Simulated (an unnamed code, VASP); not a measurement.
GaP: VASP beside the unnamed code

```
Ga P
1.0
     0.00000    3.14607    2.04495
     3.14607    0.00000    2.04495
     3.14607    3.14607    0.00000
Ga P
1 1
Direct
  0.00000 0.00000 0.00000
  0.75000 0.75000 0.75000
```

Alike in both runs: task single point; functional r2SCAN; k mesh 10 × 10 × 10; occupations gaussian, width 0.05 eV; no spin polarisation.

|  | VASP | unnamed code |
| --- | --- | --- |
| version | VASP 6.6.1 | unnamed code |
| potentials or method | VASP PAW PBE potentials, release 64 (Ga_d, P) | scalar-relativistic, plane waves, PAW |
| plane-wave cutoff (eV) | 520 | 500 |
| valence electrons in the cell | 18 | 18 |

VASP gave:

```
gap on the k mesh at the Fermi level (eV)                     : none
pressure (GPa)                                                : -4.6
traceless stress, the component that is largest in VASP (GPa) : 9.92
```

Q: Estimate the unnamed code's values.

A: gap on the k mesh at the Fermi level (eV): none; pressure (GPa): -4.6; traceless stress, the component that is largest in VASP (GPa): 9.90.

VASP's potentials were made for PBE, not for r2SCAN. A gap of «none» marks a metal or a gap that the smearing closes.

Cost of the runs:

|  | VASP | unnamed code |
| --- | --- | --- |
| wall time | not given | 23 s |
| run on | 1 core | 1 thread |
| processor | Intel Xeon 6975P-C (Granite Rapids) | Intel Xeon at 2.5 GHz (Skylake/Cascade Lake) |
| launch command | `mpirun -np 1 vasp_std > vasp.out` | `dft run input.yaml --threads 1 --pin off --max-ram 2560MiB --backend cpu --events-out ev --progress --plain --runs-dir out` |

Each time is that of a single run on a host shared with other jobs, which can slow it. A run may also have computed things that aren't shown. The unnamed code was a development build.
